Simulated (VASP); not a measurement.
# SiRu (Pm-3m) in VASP: further runs

Runs on SiRu. Level: LDA. Tasks: single point.

Everything below comes from runs of VASP 6.6.1. Logs are shortened: lines on timing, memory, paths and dates and some standing lists are left out, and cuts for length are marked.

## 1. The cell of the first run

It takes space group Pm-3m (No. 221, cubic). Conventional cell: a = 2.857 Å, b = 2.857 Å, c = 2.857 Å, α = 90.00°, β = 90.00°, γ = 90.00°. Within 3.3 Å of Ru (site symmetry m-3m) lie 8 Si at 2.47 Å and 6 Ru at 2.86 Å. Within 3.3 Å of Si (site symmetry m-3m) lie 8 Ru at 2.47 Å and 6 Si at 2.86 Å.

## 2. Single point, LDA (volume scaled by 0.94)

INCAR

```
PREC = Accurate
ENCUT = 500
EDIFF = 1E-6
ISMEAR = -1
SIGMA = 0.05
LREAL = False
LASPH = True
NELM = 120
ALGO = Normal
ISIF = 2
LWAVE = False
LCHARG = False
GGA = CA
NBANDS = 16
GGA_COMPAT = False
```

KPOINTS

```
regular mesh
0
Gamma
  9 9 9
```

POSCAR

```
SiRu
1.0
    2.8565946303      0.0000000000      0.0000000000
    0.0000000000      2.8565946303      0.0000000000
    0.0000000000      0.0000000000      2.8565946303
Ru Si
1 1
Direct
    0.0000000000      0.0000000000      0.0000000000
    0.5000000000      0.5000000000      0.5000000000
```

Potentials or basis: VASP PAW LDA potentials, release 64 (Ru_pv, Si).

Command:

```bash
cat potpaw_LDA.64/Ru_pv/POTCAR potpaw_LDA.64/Si/POTCAR > POTCAR
mpirun -np 1 vasp_std > vasp.out
```

OUTCAR:

```text
PREC = Accurate
   ENCUT = 500
   EDIFF = 1E-6
   ISMEAR = -1
   LREAL = False
   LASPH = True
   NELM = 120
   ISIF = 2
   GGA = CA

 ion  position               nearest neighbor table
   1  0.000  0.000  0.000-   2 2.47   2 2.47   2 2.47   2 2.47   2 2.47   2 2.47   2 2.47   2 2.47

   2  0.500  0.500  0.500-   1 2.47   1 2.47   1 2.47   1 2.47   1 2.47   1 2.47   1 2.47   1 2.47

  LATTYP: Found a simple cubic cell.
 ALAT       =     2.8565946303

  Lattice vectors:

 A1 = (   2.8565946303,   0.0000000000,   0.0000000000)
 A2 = (   0.0000000000,   2.8565946303,   0.0000000000)
 A3 = (   0.0000000000,   0.0000000000,   2.8565946303)

Analysis of symmetry for initial positions (statically):
=====================================================================
 Subroutine PRICEL returns:
 Original cell was already a primitive cell.

 Routine SETGRP: Setting up the symmetry group for a
 simple cubic supercell.

 Subroutine GETGRP returns: Found 48 space group operations
 (whereof 48 operations were pure point group operations)
 out of a pool of 48 trial point group operations.

The static configuration has the point symmetry O_h .

Analysis of symmetry for dynamics (positions and initial velocities):
=====================================================================
 Subroutine PRICEL returns:
 Original cell was already a primitive cell.

 Routine SETGRP: Setting up the symmetry group for a
 simple cubic supercell.

 Subroutine GETGRP returns: Found 48 space group operations
 (whereof 48 operations were pure point group operations)
 out of a pool of 48 trial point group operations.

The dynamic configuration has the point symmetry O_h .

 Subroutine INISYM returns: Found 48 space group operations
 (whereof 48 operations are pure point group operations),
 and found     1 'primitive' translations

----------------------------------------------------------------------------------------

                                     Primitive cell

  volume of cell :      23.3102

  direct lattice vectors                    reciprocal lattice vectors
     2.856594630  0.000000000  0.000000000     0.350067171  0.000000000  0.000000000
     0.000000000  2.856594630  0.000000000     0.000000000  0.350067171  0.000000000
     0.000000000  0.000000000  2.856594630     0.000000000  0.000000000  0.350067171

  length of vectors
     2.856594630  2.856594630  2.856594630     0.350067171  0.350067171  0.350067171

  position of ions in fractional coordinates (direct lattice)
     0.000000000  0.000000000  0.000000000
     0.500000000  0.500000000  0.500000000

  ion indices of the primitive-cell ions
   primitive index   ion index
                 1           1
                 2           2

----------------------------------------------------------------------------------------

 KPOINTS: regular mesh

Automatic generation of k-mesh.
 Grid dimensions read from file:
 generate k-points for:    9    9    9

 Generating k-lattice:

  Cartesian coordinates                     Fractional coordinates (reciprocal lattice)
     0.038896352  0.000000000  0.000000000     0.111111111  0.000000000  0.000000000
     0.000000000  0.038896352  0.000000000     0.000000000  0.111111111  0.000000000
     0.000000000  0.000000000  0.038896352     0.000000000  0.000000000  0.111111111

  Length of vectors
     0.038896352  0.038896352  0.038896352

  Shift w.r.t. Gamma in fractional coordinates (k-lattice)
     0.000000000  0.000000000  0.000000000

 Subroutine IBZKPT returns following result:
 ===========================================

 Found     35 irreducible k-points:

 Following reciprocal coordinates:
            Coordinates               Weight
  0.000000  0.000000  0.000000      1.000000
  0.111111  0.000000  0.000000      6.000000
  0.222222  0.000000  0.000000      6.000000
  0.333333  0.000000  0.000000      6.000000
  0.444444  0.000000  0.000000      6.000000
  0.111111  0.111111  0.000000     12.000000
[... 16 lines left out ...]
  0.333333  0.333333  0.111111     24.000000
  0.444444  0.333333  0.111111     48.000000
 [... further k-points ...]
   k-points           NKPTS =     35   k-points in BZ     NKDIM =     35   number of bands    NBANDS=     16
   number of dos      NEDOS =    301   number of ions     NIONS =      2
   total plane-waves  NPLWV =  13824
   dimension x,y,z NGX =    24 NGY =   24 NGZ =   24
   dimension x,y,z NGXF=    48 NGYF=   48 NGZF=   48
   ions per type =               1   1
   NGX,Y,Z   is equivalent  to a cutoff of  13.97, 13.97, 13.97 a.u.
   NGXF,Y,Z  is equivalent  to a cutoff of  27.93, 27.93, 27.93 a.u.
 SYSTEM =  unknown system
   PREC   = accura    normal or accurate (medium, high low for compatibility)
   ISTART =      0    job   : 0-new  1-cont  2-samecut
   ICHARG =      2    charge: 1-file 2-atom 10-const
   ISPIN  =      1    spin polarized calculation?
   LNONCOLLINEAR =      F non collinear calculations
   LSORBIT =      F    spin-orbit coupling
   LASPH  =      T    aspherical Exc in radial PAW
   ENCUT  =  500.0 eV  36.75 Ry    6.06 a.u.   5.21  5.21  5.21*2*pi/ulx,y,z
   NELM   =    120;   NELMIN=  2; NELMDL= -5     # of ELM steps
   EDIFF  = 0.1E-05   stopping-criterion for ELM
   LREAL  =      F    real-space projection
   EDIFFG = 0.1E-04   stopping-criterion for IOM
   NSW    =      0    number of steps for IOM
   IBRION =     -1    ionic relax: 0-MD 1-quasi-New 2-CG
   NFREE  =      0    steps in history (QN), initial steepest desc. (CG)
   ISIF   =      2    stress and relaxation
   ISYM   =      2    0-nonsym 1-usesym 2-fastsym
   POTIM  = 0.5000    time-step for ionic-motion
   TEBEG  =    0.0;   TEEND  =   0.0 temperature during run
   PSTRESS=    0.0 pullay stress
   NELECT =      18.0000    total number of electrons
   NUPDOWN=      -1.0000    fix difference up-down
   EMIN   =  10.00;   EMAX   =-10.00  energy-range for DOS
   EFERMI =   0.00;   METHOD = LEGACY
   ISMEAR =    -1;   SIGMA  =   0.05  broadening in eV -4-tet -1-fermi 0-gaus
   EFERMI_NEDOS =   21; number of points for ismear=-14 and -15
   IALGO  =     38    algorithm
   IMIX   =      4    mixing-type and parameters
     AMIX     =   0.40;   BMIX     =  1.00
     AMIX_MAG =   1.60;   BMIX_MAG =  1.00
  volume/ion in A,a.u.               =      11.66        78.65
  Fermi-wavevector in a.u.,A,eV,Ry     =   1.501932  2.838241 30.692035  2.255801
  Thomas-Fermi vector in A             =   2.613239
   LORBIT       =      0    0 simple, 1 ext, 2 COOP (PROOUT), +10 PAW based schemes
   GGA     = CA    functional components
   LHFCALC =     F    Hartree Fock is set to
   AEXX    =    0.0000 exact exchange contribution
   IVDW    =     0    specifies the selected vdW correction
   LEPSILON=     F    determine dielectric tensor
   LRPA    =     F    only Hartree local field effects (RPA)
 non-spin polarized calculation
  energy-cutoff  :      500.00
  volume of cell :       23.31
 maximum number of plane-waves:       619
 NGX is ok and might be reduce to    24
   NGX = 11   NGY = 11   NGZ = 11

 number of electron      18.0000003 magnetization

 Free energy of the ion-electron system (eV)
  ---------------------------------------------------
  ext. energy  EPLUGINS =         0.00000000
  ---------------------------------------------------
  free energy    TOTEN  =       -18.01604530 eV

  energy without entropy =      -18.01239182  energy(sigma->0) =      -18.01421856

 E-fermi :  14.5449     XC(G=0): -13.7482

 val. band max:       14.4848399831   @ k =   0.4444   0.4444   0.3333
 cond. band min:      14.6963328179   @ k =   0.4444   0.4444   0.4444
 fundamental gap:      0.2114928348
 Fermi energy:        14.5449113397

 k-point     1 :       0.0000    0.0000    0.0000
  band No.  band energies     occupation
      1     -28.3075      2.00000
      2     -28.3075      2.00000
      3     -28.3075      2.00000
      4       0.7695      2.00000
      5       8.8015      2.00000
      6       8.8015      2.00000
[... 8 lines left out ...]
     15      24.9626      0.00000
     16      26.9571      0.00000

 k-point     2 :       0.1111    0.0000    0.0000
  band No.  band energies     occupation
      1     -28.3507      2.00000
      2     -28.3037      2.00000
      3     -28.3037      2.00000
      4       1.0260      2.00000
      5       8.8350      2.00000
      6       8.9076      2.00000
[... 8 lines left out ...]
     15      24.9653      0.00000
     16      27.7962      0.00000

 k-point     3 :       0.2222    0.0000    0.0000
  band No.  band energies     occupation
      1     -28.4590      2.00000
      2     -28.2941      2.00000
      3     -28.2941      2.00000
      4       1.7673      2.00000
      5       8.6417      2.00000
      6       9.1947      2.00000
[... 8 lines left out ...]
     15      25.3680      0.00000
     16      29.6908      0.00000

 k-point     4 :       0.3333    0.0000    0.0000
  band No.  band energies     occupation
      1     -28.5801      2.00000
      2     -28.2830      2.00000
      3     -28.2830      2.00000
      4       2.9166      2.00000
      5       7.6911      2.00000
      6       9.5617      2.00000
[... 8 lines left out ...]
     15      25.5583      0.00000
     16      27.2905      0.00000
[... 324 lines left out ...]
 k-point    22 :       0.4444    0.2222    0.1111
  band No.  band energies     occupation
      1     -28.6315      2.00000
      2     -28.4150      2.00000
      3     -28.3027      2.00000
      4       4.6328      2.00000
      5       7.1820      2.00000
      6       9.5704      2.00000
[... 8 lines left out ...]
     15      25.0797      0.00000
     16      25.6327      0.00000

 k-point    23 :       0.3333    0.3333    0.1111
  band No.  band energies     occupation
      1     -28.5437      2.00000
      2     -28.5358      2.00000
      3     -28.2988      2.00000
      4       4.2972      2.00000
      5       8.1661      2.00000
      6       9.3683      2.00000
[... 8 lines left out ...]
     15      26.1501      0.00000
     16      27.0148      0.00000

 k-point    24 :       0.4444    0.3333    0.1111
  band No.  band energies     occupation
      1     -28.6145      2.00000
      2     -28.5295      2.00000
      3     -28.2913      2.00000
      4       4.7086      2.00000
      5       8.0181      2.00000
      6       9.3089      2.00000
[... 8 lines left out ...]
     15      25.7568      0.00000
     16      26.7724      0.00000

 [... further k-points ...]

------------------------ aborting loop because EDIFF is reached ----------------------------------------

  FORCE on cell =-STRESS in cart. coord.  units (eV):
  Direction    XX          YY          ZZ          XY          YZ          ZX
  --------------------------------------------------------------------------------------
  -------------------------------------------------------------------------------------
  Total        1.9551600      1.9551600      1.9551600      0.0000000      0.0000000      0.0000000
  in kB      134.3838388    134.3838388    134.3838388      0.0000000      0.0000000      0.0000000
  external PRESSURE =     134.3838388 kB  Pullay stress =       0.0000000 kB

 VOLUME and BASIS-vectors are now :
 -----------------------------------------------------------------------------
  energy-cutoff  :      500.00
  volume of cell :       23.31
      direct lattice vectors                 reciprocal lattice vectors
     2.856594630  0.000000000  0.000000000     0.350067171  0.000000000  0.000000000
     0.000000000  2.856594630  0.000000000     0.000000000  0.350067171  0.000000000
     0.000000000  0.000000000  2.856594630     0.000000000  0.000000000  0.350067171

 POSITION                                       TOTAL-FORCE (eV/Angst)
 -----------------------------------------------------------------------------------
      0.00000      0.00000      0.00000         0.000000      0.000000      0.000000
      1.42830      1.42830      1.42830         0.000000      0.000000      0.000000
 -----------------------------------------------------------------------------------
    total drift:                                0.000000      0.000000      0.000000

  FREE ENERGIE OF THE ION-ELECTRON SYSTEM (eV)
  ---------------------------------------------------
  free  energy   TOTEN  =       -18.0160453007 eV

  energy  without entropy=      -18.0123918159  energy(sigma->0) =      -18.01421856
```

It took 16 s on 1 thread of AMD EPYC 7R43 (Zen 3), shared host; peak memory 0.1 GiB.

What came out:

| Item | Value |
| --- | --- |
| Free energy | -18.0160 eV |
| Pressure | 13.4 GPa |
| Band gap on the k mesh | zero (band 9 reaches 14.70 eV, above the bottom of band 10 at 14.44 eV) |

Levels at points of the mesh, in eV from the Fermi level:
```csv
k point,band 5,band 6,band 7,band 8,band 9,band 10,band 11,band 12,band 13,band 14
"(0.00, 0.00, 0.00)",-5.74,-5.74,-1.05,-1.05,-1.05,2.68,2.68,2.68,9.63,9.63
```

## 3. Single point, LDA (volume scaled by 0.96)

INCAR

```
PREC = Accurate
ENCUT = 500
EDIFF = 1E-6
ISMEAR = -1
SIGMA = 0.05
LREAL = F
LASPH = T
NELM = 120
ALGO = Normal
ISIF = 2
LWAVE = F
LCHARG = F
NBANDS = 16
GGA_COMPAT = F
```

KPOINTS

```
Automatic mesh
0
Gamma
  9 9 9
```

POSCAR

```
SiRu
1.0
    2.8767121567      0.0000000000      0.0000000000
    0.0000000000      2.8767121567      0.0000000000
    0.0000000000      0.0000000000      2.8767121567
Ru Si
1 1
Direct
    0.0000000000      0.0000000000      0.0000000000
    0.5000000000      0.5000000000      0.5000000000
```

Potentials or basis: VASP PAW LDA potentials, release 64 (Ru_pv, Si).

Command:

```bash
cat potpaw_LDA.64/Ru_pv/POTCAR potpaw_LDA.64/Si/POTCAR > POTCAR
mpirun -np 1 vasp_std > vasp.out
```

Wall time 14 s (1 thread of AMD EPYC 7R43 (Zen 3), shared host); peak memory 0.1 GiB.

The run converged. Its results:

- Free energy: -18.0469 eV
- Pressure: 6.5 GPa
- Band gap on the k mesh: zero (band 9 reaches 14.30 eV, above the bottom of band 10 at 14.01 eV)

Levels at points of the mesh, in eV from the Fermi level:
| k point | band 5 | band 6 | band 7 | band 8 | band 9 | band 10 | band 11 | band 12 | band 13 | band 14 |
| --- | --- | --- | --- | --- | --- | --- | --- | --- | --- | --- |
| (0.00, 0.00, 0.00) | -5.56 | -5.56 | -1.01 | -1.01 | -1.01 | 2.65 | 2.65 | 2.65 | 9.57 | 9.57 |

(Part 1 of 2 ends here.)
